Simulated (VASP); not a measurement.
# Cd16Se15 (a cell with a defect) in VASP: settings compared

Cd16Se15 (a cell with a defect) is run at these levels: PBE, r2SCAN; tasks: electric field gradients.

Everything below comes from runs of VASP 6.6.1. Logs are shortened: lines on timing, memory, paths and dates and some standing lists are left out, and cuts for length are marked.

## 1. The cell of the first run

The cell holds a defect, 31 atoms: a = 8.600 Å, b = 8.600 Å, c = 14.040 Å, α = 90.00°, β = 90.00°, γ = 120.00°.

## 2. Electric field gradients, PBE (atoms taken out)

INCAR

```
PREC = Accurate ; ENCUT = 520
EDIFF = 1E-8 ; ISMEAR = -1
SIGMA = 0.01 ; LREAL = Auto
LASPH = T ; NELM = 80
ALGO = Normal ; ISIF = 2
LWAVE = F ; LCHARG = F
GGA = PE ; LEFG = T
NELECT = 280.0 ; NBANDS = 162
LUSENCCL = F
```

KPOINTS

```
regular mesh
0
Gamma
  3 3 2
```

POSCAR

```
Cd16Se15
1.0
    8.6000000000      0.0000000000      0.0000000000
   -4.3000000000      7.4478184726      0.0000000000
    0.0000000000      0.0000000000     14.0400000000
Cd Se
16 15
Direct
    0.1666666666      0.3333333334      0.0000000000
    0.1666666666      0.3333333334      0.5000000000
    0.1666666666      0.8333333334      0.0000000000
    0.1666666666      0.8333333334      0.5000000000
    0.6666666666      0.3333333334      0.0000000000
    0.6666666666      0.3333333334      0.5000000000
    0.6666666666      0.8333333334      0.0000000000
    0.6666666666      0.8333333334      0.5000000000
    0.3333333334      0.1666666666      0.2500000000
    0.3333333334      0.1666666666      0.7500000000
    0.3333333334      0.6666666666      0.2500000000
    0.3333333334      0.6666666666      0.7500000000
    0.8333333334      0.1666666666      0.2500000000
    0.8333333334      0.1666666666      0.7500000000
    0.8333333334      0.6666666666      0.2500000000
    0.8333333334      0.6666666666      0.7500000000
    0.1666666666      0.3333333334      0.6925000000
    0.1666666666      0.8333333334      0.1925000000
    0.1666666666      0.8333333334      0.6925000000
    0.6666666666      0.3333333334      0.1925000000
    0.6666666666      0.3333333334      0.6925000000
    0.6666666666      0.8333333334      0.1925000000
    0.6666666666      0.8333333334      0.6925000000
    0.3333333334      0.1666666666      0.4425000000
    0.3333333334      0.1666666666      0.9425000000
    0.3333333334      0.6666666666      0.4425000000
    0.3333333334      0.6666666666      0.9425000000
    0.8333333334      0.1666666666      0.4425000000
    0.8333333334      0.1666666666      0.9425000000
    0.8333333334      0.6666666666      0.4425000000
    0.8333333334      0.6666666666      0.9425000000
```

Potentials or basis: VASP PAW PBE potentials, release 64 (Cd, Se).

Launch:

```bash
$ cat potpaw_PBE.64/Cd/POTCAR potpaw_PBE.64/Se/POTCAR > POTCAR
$ mpirun -np 1 vasp_std > vasp.out
```

OUTCAR:

```text
PREC = Accurate
   ENCUT = 520
   EDIFF = 1E-8
   ISMEAR = -1
   LREAL = Auto
   LASPH = T
   NELM = 80
   ISIF = 2
   GGA = PE
   NELECT = 280.0

 ion  position               nearest neighbor table
   1  0.167  0.333  0.000-  29 2.61  27 2.61  25 2.61
   2  0.167  0.333  0.500-  28 2.61  26 2.61  24 2.61  17 2.70
   3  0.167  0.833  0.000-  31 2.61  25 2.61  27 2.61  18 2.70
   4  0.167  0.833  0.500-  30 2.61  24 2.61  26 2.61  19 2.70
   5  0.667  0.333  0.000-  25 2.61  31 2.61  29 2.61  20 2.70
   6  0.667  0.333  0.500-  24 2.61  30 2.61  28 2.61  21 2.70
   7  0.667  0.833  0.000-  27 2.61  29 2.61  31 2.61  22 2.70
   8  0.667  0.833  0.500-  26 2.61  28 2.61  30 2.61  23 2.70
   9  0.333  0.167  0.250-  20 2.61  18 2.61  24 2.70
  10  0.333  0.167  0.750-  21 2.61  19 2.61  17 2.61  25 2.70
  11  0.333  0.667  0.250-  22 2.61  18 2.61  26 2.70
  12  0.333  0.667  0.750-  23 2.61  17 2.61  19 2.61  27 2.70
  13  0.833  0.167  0.250-  22 2.61  20 2.61  28 2.70
  14  0.833  0.167  0.750-  17 2.61  23 2.61  21 2.61  29 2.70
  15  0.833  0.667  0.250-  18 2.61  20 2.61  22 2.61  30 2.70
  16  0.833  0.667  0.750-  19 2.61  21 2.61  23 2.61  31 2.70
  17  0.167  0.333  0.693-  14 2.61  12 2.61  10 2.61   2 2.70
  18  0.167  0.833  0.193-  15 2.61   9 2.61  11 2.61   3 2.70
  19  0.167  0.833  0.693-  16 2.61  10 2.61  12 2.61   4 2.70
[... 10 lines left out ...]
  30  0.833  0.667  0.443-   4 2.61   6 2.61   8 2.61  15 2.70
  31  0.833  0.667  0.943-   3 2.61   5 2.61   7 2.61  16 2.70

  LATTYP: Found a hexagonal cell.
 ALAT       =     8.6000000000
 C/A-ratio  =     1.6325581395

  Lattice vectors:

 A1 = (   8.6000000000,   0.0000000000,   0.0000000000)
 A2 = (  -4.3000000000,   7.4478184726,   0.0000000000)
 A3 = (   0.0000000000,   0.0000000000,  14.0400000000)

Analysis of symmetry for initial positions (statically):
=====================================================================
 Subroutine PRICEL returns:
 Original cell was already a primitive cell.

 Routine SETGRP: Setting up the symmetry group for a
 hexagonal supercell.

 Subroutine GETGRP returns: Found  6 space group operations
 (whereof  2 operations were pure point group operations)
 out of a pool of 24 trial point group operations.

The static configuration has the point symmetry C_1h.
 The point group associated with its full space group is C_3v.

[... 1140 lines left out ...]
  FORCE on cell =-STRESS in cart. coord.  units (eV):
  Direction    XX          YY          ZZ          XY          YZ          ZX
  --------------------------------------------------------------------------------------
  -------------------------------------------------------------------------------------
  Total        7.4839137      7.4839137     -5.7579798     -0.0000000      0.0000000      0.0000000
  in kB       13.3335168     13.3335168    -10.2585523     -0.0000000      0.0000000      0.0000000
  external PRESSURE =       5.4694937 kB  Pullay stress =       0.0000000 kB

 VOLUME and BASIS-vectors are now :
 -----------------------------------------------------------------------------
  energy-cutoff  :      520.00
  volume of cell :      899.28
      direct lattice vectors                 reciprocal lattice vectors
     8.600000000  0.000000000  0.000000000     0.116279070  0.067133752 -0.000000000
    -4.300000000  7.447818473  0.000000000     0.000000000  0.134267504  0.000000000
     0.000000000  0.000000000 14.040000000     0.000000000 -0.000000000  0.071225071

 POSITION                                       TOTAL-FORCE (eV/Angst)
 -----------------------------------------------------------------------------------
     -0.00000      2.48261      0.00000        -0.000000     -0.000000     -0.611085
     -0.00000      2.48261      7.02000        -0.000000     -0.000000      0.514229
     -2.15000      6.20652      0.00000        -0.087166     -0.050325      0.104766
     -2.15000      6.20652      7.02000        -0.157785     -0.091097      0.360250
      4.30000      2.48261      0.00000        -0.000000      0.100650      0.104766
      4.30000      2.48261      7.02000        -0.000000      0.182194      0.360250
[... 23 lines left out ...]
      4.30000      4.96521      6.21270        -0.000000     -0.000000     -0.375838
      4.30000      4.96521     13.23270        -0.000000     -0.000000     -0.217119
 -----------------------------------------------------------------------------------
    total drift:                                0.000005     -0.000004      0.076725

  FREE ENERGIE OF THE ION-ELECTRON SYSTEM (eV)
  ---------------------------------------------------
  free  energy   TOTEN  =       -83.3246871142 eV

  energy  without entropy=      -83.3214683102  energy(sigma->0) =      -83.32307771

 Electric field gradients (V/A^2)
---------------------------------------------------------------------
 ion       V_xx      V_yy      V_zz      V_xy      V_xz      V_yz
---------------------------------------------------------------------
   1    -102.327  -102.325   204.652     0.002     0.000    -0.000
   2     -13.113   -13.111    26.225     0.002     0.000    -0.000
   3     -22.468   -19.495    41.963    -2.571    -2.421    -1.398
   4     -15.658   -10.678    26.336    -4.310    -2.992    -1.727
   5     -18.012   -23.951    41.963     0.002     0.000     2.796
   6      -8.191   -18.145    26.336     0.002     0.000     3.455
[... 23 lines left out ...]
  30       3.949     3.949    -7.898    -0.000    -0.000     0.000
  31       9.746     9.746   -19.491    -0.000    -0.000     0.000
---------------------------------------------------------------------

 Electric field gradients after diagonalization (V/A^2)
 (convention: |V_zz| > |V_xx| > |V_yy|)
----------------------------------------------------------------------
 ion       V_xx      V_yy      V_zz     asymmetry (V_yy - V_xx)/ V_zz
----------------------------------------------------------------------
   1    -102.328  -102.324   204.652       0.000
   2     -13.114   -13.110    26.225       0.000
   3     -24.070   -18.012    42.081       0.144
   4     -18.412    -8.191    26.603       0.384
   5     -24.070   -18.012    42.081       0.144
   6     -18.412    -8.191    26.603       0.384
[... 23 lines left out ...]
  30       3.949     3.949    -7.898       0.000
  31       9.746     9.745   -19.491       0.000
----------------------------------------------------------------------

           NMR quadrupolar parameters

 Cq : quadrupolar parameter    Cq=e*Q*V_zz/h
 eta: asymmetry parameters     (V_yy - V_xx)/ V_zz
 Q  : nuclear electric quadrupole moment in mb (millibarn)
----------------------------------------------------------------------
 ion       Cq(MHz)       eta       Q (mb)
----------------------------------------------------------------------
   1       0.495       0.000       1.000
   2       0.063       0.000       1.000
   3       0.102       0.144       1.000
   4       0.064       0.384       1.000
   5       0.102       0.144       1.000
   6       0.064       0.384       1.000
[... 23 lines left out ...]
  30      -0.019       0.000       1.000
  31      -0.047       0.000       1.000
----------------------------------------------------------------------
```

stdout:

```text
Offloading initialized ...    1 GPUs detected
 POSCAR found type information on POSCAR CdSe
 POSCAR found :  2 types and      31 ions
 scaLAPACK will be used selectively (only on CPU)
 LDA part: xc-table for (Slater+PW92), standard interpolation
 POSCAR, INCAR and KPOINTS ok, starting setup
 FFT: planning ... GRIDC
 FFT: planning ... GRID_SOFT
 FFT: planning ... GRID
 WAVECAR not read
 entering main loop
 the old and the new charge density differ
 old charge density:   282.00000 new  280.00000
    0.238E+01
ion   1

ion   2

ion   3
     0.0000561     0.0516911     0.0374379     0.3611484     0.0648443     0.0298439
     0.0000772     0.0516911     0.0374379     0.3611484     0.0648443     0.0298439
     0.0001064     0.0516911     0.0374379     0.3611484     0.0648443     0.0298439
     0.0001465     0.0516911     0.0374379     0.3611484     0.0648443     0.0298439

     0.0000561     2.3450233     1.2725758   -33.2883100     2.2041660     1.3538998
     0.0000772     2.3448484     1.2724998   -33.2844324     2.2040343     1.3537988
     0.0001064     2.3445658     1.2723773   -33.2781827     2.2038222     1.3536357
     0.0001465     2.3441111     1.2721808   -33.2681504     2.2034818     1.3533732
[... 118 lines left out ...]
ion  22
     0.0000499    -1.5337997    -0.0355128     1.3999901     0.0615099     0.8855396
     0.0000687    -1.5337996    -0.0355128     1.3999900     0.0615099     0.8855396
     0.0000946    -1.5337996    -0.0355128     1.3999900     0.0615099     0.8855396
     0.0001302    -1.5337996    -0.0355128     1.3999900     0.0615099     0.8855396

     0.0000499   -71.5934614    -1.8734999    74.6243406     3.2449970    41.3345042
     0.0000687   -71.5917520    -1.8734565    74.6225
```

It took 3.6 min on 1 × NVIDIA H100 80GB with 1 thread of AMD EPYC 7R13 (Zen 3), shared host; peak memory 1.9 GiB.

Results:

* Free energy: -83.3247 eV
* Largest force: 0.878 eV/Å
* Largest electric field gradient by atom: Cd +204.7, +26.2, +42.1, +26.6, +181.1, +47.1, +19.5, +31.3 (each value once); Se -13.3, +137.2, +2.2, +91.6, +79.9, -7.9, -19.5 (each value once) V/Å²

Forces on the atoms (eV/Å):
```
Cd   0.000  0.000 -0.611
Cd   0.000  0.000  0.514
Cd  -0.087 -0.050  0.105
Cd  -0.158 -0.091  0.360
Cd   0.000  0.101  0.105
Cd   0.000  0.182  0.360
Cd   0.087 -0.050  0.105
Cd   0.158 -0.091  0.360
Cd   0.452 -0.261  0.706
Cd  -0.048  0.028  0.089
Cd   0.000  0.522  0.706
Cd   0.000 -0.055  0.089
Cd  -0.452 -0.261  0.706
Cd   0.048  0.028  0.089
Cd   0.000  0.000  0.546
Cd   0.000  0.000  0.267
Se   0.000  0.000 -0.302
Se  -0.146 -0.085 -0.427
Se   0.052  0.030 -0.297
Se   0.000  0.169 -0.427
Se   0.000 -0.060 -0.297
Se   0.146 -0.085 -0.427
Se  -0.052  0.030 -0.297
Se  -0.222  0.128 -0.658
Se  -0.130  0.075  0.182
Se   0.000 -0.256 -0.658
Se   0.000 -0.150  0.182
Se   0.222  0.128 -0.658
Se   0.130  0.075  0.182
Se   0.000  0.000 -0.376
Se   0.000  0.000 -0.217
```

Levels at points of the mesh, in eV from the Fermi level:
| k point | band 138 | band 139 | band 140 | band 141 | band 142 | band 143 |
| --- | --- | --- | --- | --- | --- | --- |
| (0.00, 0.00, 0.00) | -0.37 | -0.24 | 0.01 | 0.01 | 1.27 | 1.81 |
| (0.00, 0.00, 0.50) | -0.31 | -0.02 | -0.01 | -0.01 | 1.27 | 2.01 |

Electric field gradients, principal values (V/Å²):
```csv
atom,least,middle,greatest (by size)
1 Cd,-102.324,-102.328,204.652
2 Cd,-13.110,-13.114,26.225
3 Cd,-18.012,-24.070,42.081
4 Cd,-8.191,-18.412,26.603
5 Cd,-18.012,-24.070,42.081
6 Cd,-8.191,-18.412,26.603
7 Cd,-18.009,-24.073,42.081
8 Cd,-8.188,-18.415,26.603
9 Cd,-78.331,-102.723,181.054
10 Cd,-22.801,-24.325,47.126
11 Cd,-78.330,-102.726,181.056
12 Cd,-22.804,-24.322,47.126
13 Cd,-78.330,-102.726,181.056
14 Cd,-22.804,-24.322,47.126
15 Cd,-9.726,-9.730,19.457
16 Cd,-15.630,-15.634,31.265
17 Se,6.668,6.669,-13.337
18 Se,-42.598,-94.609,137.207
19 Se,-0.357,-1.874,2.231
20 Se,-42.598,-94.609,137.207
21 Se,-0.357,-1.874,2.231
22 Se,-42.597,-94.609,137.207
23 Se,-0.357,-1.873,2.230
24 Se,-44.177,-47.472,91.649
25 Se,-32.182,-47.683,79.865
26 Se,-44.177,-47.471,91.649
27 Se,-32.181,-47.683,79.865
28 Se,-44.177,-47.471,91.649
29 Se,-32.181,-47.683,79.865
30 Se,3.949,3.949,-7.898
31 Se,9.745,9.746,-19.491
```

Caveat: the cell carries a net charge on a neutralising background, which shifts energy and pressure; the cell differs from its parent crystal (atoms taken out); the cell is charged against a uniform background, so pressure and absolute levels hang on convention; without QUAD_EFG the Cq values of the log hold for a quadrupole moment of 1 mb, not for the nuclei.

(Part 1 of 2 ends here.)
